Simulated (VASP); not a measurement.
# Rh in VASP: a series of runs

Runs on Rh. Level: PBE. Tasks: single point.

Program: VASP 6.6.1. These are calculated values, not measurements. Logs are shortened: lines on timing, memory, paths and dates and some standing lists are left out, and cuts for length are marked.

**1. The cell of the first run**

Symmetry: I4/mmm, No. 139, tetragonal system. Conventional cell: a = 2.689 Å, b = 2.689 Å, c = 3.888 Å, α = 90.00°, β = 90.00°, γ = 90.00°. Within 3.5 Å of Rh (site symmetry 4/mmm) lie 12 Rh at 2.69 to 2.72 Å.

**2. Single point, PBE (z stretched by +1.5 % at fixed volume)**

The input, INCAR:

```
PREC = Accurate
ENCUT = 520
EDIFF = 1E-6
ISMEAR = -1
SIGMA = 0.05
LREAL = False
LASPH = True
NELM = 80
ALGO = Normal
ISIF = 2
LWAVE = False
LCHARG = False
GGA = PE
NBANDS = 14
```

The input, KPOINTS:

```
regular mesh
0
Gamma
  16 16 16
```

The input, POSCAR:

```
Rh
1.0
    0.0000000000      1.9010831212      1.9440174965
    1.9010831212      0.0000000000      1.9440174965
    1.9010831212      1.9010831212      0.0000000000
Rh
1
Direct
    0.0000000000      0.0000000000      0.0000000000
```

Potentials or basis: VASP PAW PBE potentials, release 64 (Rh_pv).

Run with:

```sh
> cat potpaw_PBE.64/Rh_pv/POTCAR > POTCAR
> mpirun -np 1 vasp_std > vasp.out
```

OUTCAR:

```text
PREC = Accurate
   ENCUT = 520
   EDIFF = 1E-6
   ISMEAR = -1
   LREAL = False
   LASPH = True
   NELM = 80
   ISIF = 2
   GGA = PE

 ion  position               nearest neighbor table
   1  0.000  0.000  0.000-

  LATTYP: Found a body centered tetragonal cell.
 ALAT       =     2.6885375332
 C/A-ratio  =     1.4461523951

  Lattice vectors:

 A1 = (  -1.9010831212,   0.0000000000,   1.9440174965)
 A2 = (   1.9010831212,   0.0000000000,   1.9440174965)
 A3 = (   0.0000000000,   1.9010831212,  -1.9440174965)

Analysis of symmetry for initial positions (statically):
=====================================================================
 Subroutine PRICEL returns:
 Original cell was already a primitive cell.

 Routine SETGRP: Setting up the symmetry group for a
 body centered tetragonal supercell.

 Subroutine GETGRP returns: Found 16 space group operations
 (whereof 16 operations were pure point group operations)
 out of a pool of 16 trial point group operations.

The static configuration has the point symmetry D_4h.

Analysis of symmetry for dynamics (positions and initial velocities):
=====================================================================
 Subroutine PRICEL returns:
 Original cell was already a primitive cell.

 Routine SETGRP: Setting up the symmetry group for a
 body centered tetragonal supercell.

 Subroutine GETGRP returns: Found 16 space group operations
 (whereof 16 operations were pure point group operations)
 out of a pool of 16 trial point group operations.

The dynamic configuration has the point symmetry D_4h.

 Subroutine INISYM returns: Found 16 space group operations
 (whereof 16 operations are pure point group operations),
 and found     1 'primitive' translations

----------------------------------------------------------------------------------------

                                     Primitive cell

  volume of cell :      14.0518

  direct lattice vectors                    reciprocal lattice vectors
     0.000000000  1.901083121  1.944017497    -0.263007963  0.263007963  0.257199331
     1.901083121  0.000000000  1.944017497     0.263007963 -0.263007963  0.257199331
     1.901083121  1.901083121  0.000000000     0.263007963  0.263007963 -0.257199331

  length of vectors
     2.719066211  2.719066211  2.688537533     0.452214411  0.452214411  0.452214411

  position of ions in fractional coordinates (direct lattice)
     0.000000000  0.000000000  0.000000000

  ion indices of the primitive-cell ions
[... 75 lines left out ...]
   LREAL  =      F    real-space projection
   EDIFFG = 0.1E-04   stopping-criterion for IOM
   NSW    =      0    number of steps for IOM
   IBRION =     -1    ionic relax: 0-MD 1-quasi-New 2-CG
   NFREE  =      0    steps in history (QN), initial steepest desc. (CG)
   ISIF   =      2    stress and relaxation
   ISYM   =      2    0-nonsym 1-usesym 2-fastsym
   POTIM  = 0.5000    time-step for ionic-motion
   TEBEG  =    0.0;   TEEND  =   0.0 temperature during run
   PSTRESS=    0.0 pullay stress
   NELECT =      15.0000    total number of electrons
   NUPDOWN=      -1.0000    fix difference up-down
   EMIN   =  10.00;   EMAX   =-10.00  energy-range for DOS
   EFERMI =   0.00;   METHOD = LEGACY
   ISMEAR =    -1;   SIGMA  =   0.05  broadening in eV -4-tet -1-fermi 0-gaus
   EFERMI_NEDOS =   21; number of points for ismear=-14 and -15
   IALGO  =     38    algorithm
   IMIX   =      4    mixing-type and parameters
     AMIX     =   0.40;   BMIX     =  1.00
     AMIX_MAG =   1.60;   BMIX_MAG =  1.00
  volume/ion in A,a.u.               =      14.05        94.83
  Fermi-wavevector in a.u.,A,eV,Ry     =   1.673123  3.161743 38.087327  2.799340
  Thomas-Fermi vector in A             =   2.758149
   LORBIT       =      0    0 simple, 1 ext, 2 COOP (PROOUT), +10 PAW based schemes
   GGA     = PE    functional components
   LHFCALC =     F    Hartree Fock is set to
   AEXX    =    0.0000 exact exchange contribution
   IVDW    =     0    specifies the selected vdW correction
   LEPSILON=     F    determine dielectric tensor
   LRPA    =     F    only Hartree local field effects (RPA)
 non-spin polarized calculation
  energy-cutoff  :      520.00
  volume of cell :       14.05
 maximum number of plane-waves:       388
   NGX = 11   NGY = 11   NGZ =  9

 number of electron      15.0000002 magnetization

 Free energy of the ion-electron system (eV)
  ---------------------------------------------------
  ext. energy  EPLUGINS =         0.00000000
  ---------------------------------------------------
  free energy    TOTEN  =        -7.26070131 eV

  energy without entropy =       -7.24830234  energy(sigma->0) =       -7.25450182

 E-fermi :  11.4971     XC(G=0): -13.8908

 val. band max:       11.4928565662   @ k =  -0.1250   0.1875   0.0625
 cond. band min:      11.5009714520   @ k =   0.3125   0.1875   0.0625
 fundamental gap:      0.0081148858
 Fermi energy:        11.4971103990

 k-point     1 :       0.0000    0.0000    0.0000
  band No.  band energies     occupation
      1     -34.8381      2.00000
      2     -34.8276      2.00000
      3     -34.8276      2.00000
      4       3.7095      2.00000
      5       8.3784      2.00000
      6       8.6162      2.00000
      7       8.6162      2.00000
      8      10.4043      2.00000
      9      10.6886      2.00000
     10      27.5257      0.00000
     11      32.1082      0.00000
     12      32.4176      0.00000
     13      33.0782      0.00000
     14      33.0782      0.00000
[... 377 lines left out ...]
      1     -34.8952      2.00000
      2     -34.8568      2.00000
      3     -34.8316      2.00000
      4       4.1189      2.00000
      5       8.4034      2.00000
      6       8.5783      2.00000
      7       8.7569      2.00000
      8      10.4487      2.00000
      9      10.4960      2.00000
     10      28.0799      0.00000
     11      31.2606      0.00000
     12      32.1098      0.00000
     13      32.4880      0.00000
     14      33.9399      0.00000

 [... further k-points ...]
[... 5 lines left out ...]
  --------------------------------------------------------------------------------------
  -------------------------------------------------------------------------------------
  Total        0.1707556      0.1707556     -0.2761162      0.0000000      0.0000000      0.0000000
  in kB       19.4694292     19.4694292    -31.4825678      0.0000000      0.0000000      0.0000000
  external PRESSURE =       2.4854302 kB  Pullay stress =       0.0000000 kB

 VOLUME and BASIS-vectors are now :
 -----------------------------------------------------------------------------
  energy-cutoff  :      520.00
  volume of cell :       14.05
      direct lattice vectors                 reciprocal lattice vectors
     0.000000000  1.901083121  1.944017497    -0.263007963  0.263007963  0.257199331
     1.901083121  0.000000000  1.944017497     0.263007963 -0.263007963  0.257199331
     1.901083121  1.901083121  0.000000000     0.263007963  0.263007963 -0.257199331

 POSITION                                       TOTAL-FORCE (eV/Angst)
 -----------------------------------------------------------------------------------
      0.00000      0.00000      0.00000         0.000000      0.000000     -0.000000
 -----------------------------------------------------------------------------------
    total drift:                                0.000000      0.000000      0.000000

  FREE ENERGIE OF THE ION-ELECTRON SYSTEM (eV)
  ---------------------------------------------------
  free  energy   TOTEN  =        -7.2607013056 eV

  energy  without entropy=       -7.2483023429  energy(sigma->0) =       -7.25450182
```

Wall time 61 s (1 thread of Intel Xeon 8259CL, shared host); peak memory 0.18 GiB.

What came out:

- Free energy: -7.2607 eV
- Pressure: 0.2 GPa
- Band gap on the k mesh: zero (an odd number of electrons rules out a gap without spin polarisation)

Stress tensor (GPa, compression positive):
```
 1.95  0.00  0.00
 0.00  1.95  0.00
 0.00  0.00 -3.15
```

Caveat: the stress differs along the axes, from -3 to 2 GPa.

**3. Single point, PBE (xy shear strain of -3 %)**

The input, INCAR:

```
ALGO = Normal ; EDIFF = 1E-6
ENCUT = 520 ; GGA = PE
ISIF = 2 ; ISMEAR = -1
LASPH = T ; LCHARG = F
LREAL = F ; LWAVE = F
NBANDS = 14 ; NELM = 100
PREC = Accurate ; SIGMA = 0.05
```

The input, KPOINTS:

```
k-points
0
Gamma
  16 16 16
```

The input, POSCAR:

```
Rh
1.0
   -0.0287293226      1.9152881739      1.9152881739
    1.9152881739     -0.0287293226      1.9152881739
    1.8865588513      1.8865588513      0.0000000000
Rh
1
Direct
    0.0000000000      0.0000000000      0.0000000000
```

Potentials or basis: VASP PAW PBE potentials, release 64 (Rh_pv).

Run with:

```sh
> cat potpaw_PBE.64/Rh_pv/POTCAR > POTCAR
> mpirun -np 1 vasp_std > vasp.out
```

Run time: 2 min. Hardware: 1 thread of Intel Xeon 8259CL, shared host; peak memory 0.22 GiB.

Results (log left out):

* Free energy: -7.2567 eV
* Pressure: 0.3 GPa
* Band gap on the k mesh: zero (an odd number of electrons rules out a gap without spin polarisation)

Stress tensor (GPa, compression positive):
```
0.45 5.58 0.00
5.58 0.45 0.00
0.00 0.00 0.02
```

Levels at points of the mesh, in eV from the Fermi level:
```tsv
k point	band 3	band 4	band 5	band 6	band 7	band 8	band 9	band 10	band 11	band 12
(0.00, 0.00, 0.00)	-46.33	-7.79	-3.14	-2.99	-2.78	-0.94	-0.93	16.01	20.61	20.89
(0.50, 0.00, 0.00)	-46.41	-5.94	-3.18	-2.85	0.44	0.61	0.62	8.21	15.64	20.61
(0.50, 0.50, 0.00)	-46.56	-6.11	-5.75	0.53	0.95	0.97	3.25	12.01	12.65	13.78
(0.00, 0.00, 0.50)	-46.43	-5.93	-3.22	-2.90	0.51	0.67	0.92	8.66	15.39	20.61
(0.50, 0.00, 0.50)	-46.58	-6.10	-5.74	0.50	0.95	0.99	3.25	12.02	13.21	13.21
```

Caveat: the cell differs from its parent crystal (xy shear strain of -3 %).
